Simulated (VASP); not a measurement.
# In5Sb3As2 (Pm) in VASP: single point with PBE

Aim: the single point of In5Sb3As2 with PBE.

All numbers are computed with VASP 6.6.1; they aren't measurements. Logs are shortened: lines on timing, memory, paths and dates and some standing lists are left out, and cuts for length are marked.

## 1. The cell of the first run

It takes space group Pm (No. 6, monoclinic). The conventional cell has a = 6.716 Å, b = 5.722 Å, c = 6.917 Å, α = 90.00°, β = 92.25°, γ = 90.00°. In (site symmetry m) has 4 As at 2.97 to 3.70 Å and 4 In at 2.97 to 3.12 Å within 3.9 Å. Within 3.9 Å of In (site symmetry m) lie 4 Sb at 2.97 to 3.70 Å and 4 In at 2.97 to 3.12 Å. In (site symmetry m) has 2 As at 2.97 Å and 4 In at 2.97 to 3.12 Å and 2 Sb at 3.70 Å within 3.9 Å. In (site symmetry m) has 2 Sb at 2.97 Å and 4 In at 2.97 to 3.12 Å and 2 As at 3.70 Å within 3.9 Å. Within 3.9 Å of In (site symmetry m) lie 4 Sb at 2.97 to 3.70 Å and 4 In at 2.97 to 3.12 Å. Sb (site symmetry m) has 4 In at 2.97 to 3.70 Å and 2 As at 2.97 to 3.12 Å and 2 Sb at 2.97 to 3.12 Å within 3.9 Å. Within 3.9 Å of Sb (site symmetry m) lie 4 In at 2.97 to 3.70 Å and 2 As at 2.97 to 3.12 Å and 2 Sb at 2.97 to 3.12 Å. Sb (site symmetry m) has 4 In at 2.97 to 3.70 Å and 2 As at 2.97 Å and 2 Sb at 3.12 Å within 3.9 Å.

## 2. Single point, PBE

INCAR reads:

```
PREC = Accurate
ENCUT = 520
EDIFF = 1E-6
ISMEAR = 0
SIGMA = 0.1
LREAL = F
LASPH = T
NELM = 60
ALGO = Normal
ISIF = 2
LWAVE = F
LCHARG = F
GGA = PE
NBANDS = 56
```

KPOINTS reads:

```
Automatic mesh
0
Gamma
  4 4 4
```

POSCAR reads:

```
In5Sb3As2
1.0
    6.7157672200      0.0000000000      0.0000000000
    0.0000000000      5.7216281600      0.0000000000
   -0.2717639500      0.0000000000      6.9112465500
In Sb As
5 3 2
Direct
    0.0000000000      0.0000000000      0.0000000000
    0.4000000000      0.0000000000      0.2000000000
    0.8000000000      0.0000000000      0.4000000000
    0.2000000000      0.0000000000      0.6000000000
    0.6000000000      0.0000000000      0.8000000000
    0.2500000000      0.5000000000      0.5000000000
    0.6500000000      0.5000000000      0.7000000000
    0.4500000000      0.5000000000      0.1000000000
    0.8500000000      0.5000000000      0.3000000000
    0.0500000000      0.5000000000      0.9000000000
```

Potentials or basis: VASP PAW PBE potentials, release 64 (In_d, Sb, As).

On the command line:

```console
$ cat potpaw_PBE.64/In_d/POTCAR potpaw_PBE.64/Sb/POTCAR potpaw_PBE.64/As/POTCAR > POTCAR
$ mpirun -np 1 vasp_std > vasp.out
```

OUTCAR:

```text
PREC = Accurate
   ENCUT = 520
   EDIFF = 1E-6
   ISMEAR = 0
   LREAL = F
   LASPH = T
   NELM = 60
   ISIF = 2
   GGA = PE

 ion  position               nearest neighbor table
   1  0.000  0.000  0.000-  10 2.97  10 2.97   2 2.97   5 2.97   4 3.12   3 3.12
   2  0.400  0.000  0.200-   8 2.97   8 2.97   3 2.97   1 2.97   4 3.12   5 3.12   6 3.70   6 3.70

   3  0.800  0.000  0.400-   9 2.97   9 2.97   2 2.97   4 2.97   5 3.12   1 3.12   7 3.70   7 3.70

   4  0.200  0.000  0.600-   6 2.97   6 2.97   5 2.97   3 2.97   2 3.12   1 3.12
   5  0.600  0.000  0.800-   7 2.97   7 2.97   4 2.97   1 2.97   3 3.12   2 3.12   8 3.70   8 3.70

   6  0.250  0.500  0.500-   4 2.97   4 2.97   9 2.97   7 2.97  10 3.12   8 3.12   2 3.70   2 3.70

   7  0.650  0.500  0.700-   5 2.97   5 2.97  10 2.97   6 2.97   8 3.12   9 3.12   3 3.70   3 3.70

   8  0.450  0.500  0.100-   2 2.97   2 2.97   9 2.97  10 2.97   7 3.12   6 3.12   5 3.70   5 3.70

   9  0.850  0.500  0.300-   3 2.97   3 2.97   8 2.97   6 2.97   7 3.12
  10  0.050  0.500  0.900-   1 2.97   1 2.97   7 2.97   8 2.97   6 3.12

  LATTYP: Found a simple monoclinic cell.
 ALAT       =     6.7157672200
 B/A-ratio  =     0.8519693987
 C/A-ratio  =     1.0299028255
 COS(beta)  =    -0.0392916224

  Lattice vectors:

 A1 = (   6.7157672200,   0.0000000000,   0.0000000000)
 A2 = (   0.0000000000,   5.7216281600,   0.0000000000)
 A3 = (  -0.2717639500,   0.0000000000,   6.9112465500)

Analysis of symmetry for initial positions (statically):
=====================================================================
 Subroutine PRICEL returns:
 Original cell was already a primitive cell.

 Routine SETGRP: Setting up the symmetry group for a
 simple monoclinic supercell.

 Subroutine GETGRP returns: Found  2 space group operations
 (whereof  2 operations were pure point group operations)
 out of a pool of  4 trial point group operations.

The static configuration has the point symmetry C_1h.

Analysis of symmetry for dynamics (positions and initial velocities):
=====================================================================
 Subroutine PRICEL returns:
 Original cell was already a primitive cell.

 Routine SETGRP: Setting up the symmetry group for a
 simple monoclinic supercell.

 Subroutine GETGRP returns: Found  2 space group operations
 (whereof  2 operations were pure point group operations)
 out of a pool of  4 trial point group operations.
[... 124 lines left out ...]
   ISYM   =      2    0-nonsym 1-usesym 2-fastsym
   POTIM  = 0.5000    time-step for ionic-motion
   TEBEG  =    0.0;   TEEND  =   0.0 temperature during run
   PSTRESS=    0.0 pullay stress
   NELECT =      90.0000    total number of electrons
   NUPDOWN=      -1.0000    fix difference up-down
   EMIN   =  10.00;   EMAX   =-10.00  energy-range for DOS
   EFERMI =   0.00;   METHOD = LEGACY
   ISMEAR =     0;   SIGMA  =   0.10  broadening in eV -4-tet -1-fermi 0-gaus
   EFERMI_NEDOS =   21; number of points for ismear=-14 and -15
   IALGO  =     38    algorithm
   IMIX   =      4    mixing-type and parameters
     AMIX     =   0.40;   BMIX     =  1.00
     AMIX_MAG =   1.60;   BMIX_MAG =  1.00
  volume/ion in A,a.u.               =      26.56       179.21
  Fermi-wavevector in a.u.,A,eV,Ry     =   1.141384  2.156903 17.725091  1.302757
  Thomas-Fermi vector in A             =   2.278084
   LORBIT       =      0    0 simple, 1 ext, 2 COOP (PROOUT), +10 PAW based schemes
   GGA     = PE    functional components
   LHFCALC =     F    Hartree Fock is set to
   AEXX    =    0.0000 exact exchange contribution
   IVDW    =     0    specifies the selected vdW correction
   LEPSILON=     F    determine dielectric tensor
   LRPA    =     F    only Hartree local field effects (RPA)
 non-spin polarized calculation
 Gauss-broadening in eV      SIGMA  =   0.10
  energy-cutoff  :      520.00
  volume of cell :      265.57
 maximum number of plane-waves:      7183
 NGX is ok and might be reduce to    50

 number of electron      90.0000026 magnetization

 Free energy of the ion-electron system (eV)
  ---------------------------------------------------
  ext. energy  EPLUGINS =         0.00000000
  ---------------------------------------------------
  free energy    TOTEN  =       -33.33354114 eV

  energy without entropy =      -33.30024882  energy(sigma->0) =      -33.31689498

 E-fermi :   6.7675     XC(G=0):  -9.9503

 val. band max:        6.7433446220   @ k =   0.2500   0.5000   0.0000
 cond. band min:       6.7987442927   @ k =   0.2500   0.5000   0.5000
 fundamental gap:      0.0553996707
 Fermi energy:         6.7675413719

 k-point     1 :       0.0000    0.0000    0.0000
  band No.  band energies     occupation
      1      -8.2950      2.00000
      2      -8.0734      2.00000
      3      -7.9718      2.00000
      4      -7.9311      2.00000
      5      -7.9252      2.00000
      6      -7.9166      2.00000
[... 1405 lines left out ...]
     55      10.3147      0.00000
     56      10.6159      0.00000

 [... further k-points ...]

------------------------ aborting loop because EDIFF is reached ----------------------------------------

  FORCE on cell =-STRESS in cart. coord.  units (eV):
  Direction    XX          YY          ZZ          XY          YZ          ZX
  --------------------------------------------------------------------------------------
  -------------------------------------------------------------------------------------
  Total        1.0290116      2.2938746      2.4259755      0.0000000      0.0000000     -0.0963857
  in kB        6.2081070     13.8391243     14.6360991      0.0000000      0.0000000     -0.5815027
  external PRESSURE =      11.5611101 kB  Pullay stress =       0.0000000 kB

 VOLUME and BASIS-vectors are now :
 -----------------------------------------------------------------------------
  energy-cutoff  :      520.00
  volume of cell :      265.57
      direct lattice vectors                 reciprocal lattice vectors
     6.715767220  0.000000000  0.000000000     0.148903315  0.000000000  0.005855174
     0.000000000  5.721628160  0.000000000     0.000000000  0.174775426  0.000000000
    -0.271763950  0.000000000  6.911246550     0.000000000  0.000000000  0.144691698

 POSITION                                       TOTAL-FORCE (eV/Angst)
 -----------------------------------------------------------------------------------
      0.00000      0.00000      0.00000        -0.004976      0.000000     -0.000199
      2.63195      0.00000      1.38225        -0.093275      0.000000      0.102481
      5.26391      0.00000      2.76450         0.075404      0.000000     -0.065259
      1.18010      0.00000      4.14675        -0.139369      0.000000      0.126337
      3.81205      0.00000      5.52900        -0.011779      0.000000      0.170676
      1.54306      2.86081      3.45562        -0.579481      0.000000     -0.039561
      4.17501      2.86081      4.83787         0.719900      0.000000     -0.225841
      2.99492      2.86081      0.69112         0.055409      0.000000     -0.149216
      5.62687      2.86081      2.07337        -0.005244      0.000000     -0.070002
      0.09120      2.86081      6.22012        -0.016589      0.000000      0.150583
 -----------------------------------------------------------------------------------
    total drift:                               -0.001586      0.000000      0.002987

  FREE ENERGIE OF THE ION-ELECTRON SYSTEM (eV)
  ---------------------------------------------------
  free  energy   TOTEN  =       -33.3335411421 eV

  energy  without entropy=      -33.3002488172  energy(sigma->0) =      -33.31689498
```

Run time: 10 min. Hardware: 1 thread of Intel Xeon 6975P-C, shared host; peak memory 0.58 GiB.

Results:

```
Free energy            : -33.3335 eV
Pressure               : 1.2 GPa
Largest force          : 0.754 eV/Å
Band gap on the k mesh : zero (bands 45 and 46 overlap by 1.56 eV)
```

Forces in eV/Å, atoms in the order of the input:
```
In  -0.005  0.000  0.000
In  -0.093  0.000  0.102
In   0.075  0.000 -0.065
In  -0.139  0.000  0.126
In  -0.012  0.000  0.171
Sb  -0.579  0.000 -0.040
Sb   0.720  0.000 -0.226
Sb   0.055  0.000 -0.149
As  -0.005  0.000 -0.070
As  -0.017  0.000  0.151
```

Stress tensor (GPa, compression positive):
```
 0.62  0.00 -0.06
 0.00  1.38  0.00
-0.06  0.00  1.46
```

Levels at points of the mesh, in eV from the Fermi level:
| k point | band 41 | band 42 | band 43 | band 44 | band 45 | band 46 | band 47 | band 48 | band 49 | band 50 |
| --- | --- | --- | --- | --- | --- | --- | --- | --- | --- | --- |
| (0.00, 0.00, 0.00) | -2.11 | -2.07 | -2.05 | -2.03 | 0.36 | 0.41 | 0.73 | 0.75 | 1.30 | 1.50 |
| (0.50, 0.00, 0.00) | -2.30 | -1.50 | -1.42 | -1.39 | -0.59 | -0.53 | 0.19 | 0.43 | 1.28 | 1.29 |
| (0.00, 0.50, 0.00) | -1.31 | -0.75 | -0.70 | -0.14 | 0.79 | 1.30 | 1.56 | 1.79 | 2.08 | 2.22 |
| (0.50, 0.50, 0.00) | -0.60 | -0.10 | -0.08 | 0.31 | 0.35 | 0.56 | 0.69 | 1.53 | 1.80 | 1.92 |
| (0.00, 0.00, 0.50) | -2.07 | -1.46 | -1.35 | -1.34 | -0.62 | -0.59 | -0.37 | -0.33 | 1.18 | 1.25 |
| (0.50, 0.00, 0.50) | -2.43 | -2.41 | -2.09 | -2.05 | -0.04 | 0.40 | 1.09 | 1.53 | 1.96 | 1.99 |
| (0.00, 0.50, 0.50) | -0.59 | -0.57 | -0.50 | -0.31 | -0.15 | 0.19 | 0.28 | 1.89 | 1.96 | 2.49 |
| (0.50, 0.50, 0.50) | -1.77 | -0.27 | -0.25 | 0.06 | 0.19 | 0.39 | 0.59 | 1.91 | 1.98 | 2.15 |

Caveat: spin-orbit coupling is left out, which moves the levels of the heavy elements.

The gap in the log of VASP goes by the Fermi energy; the results here count the filled bands.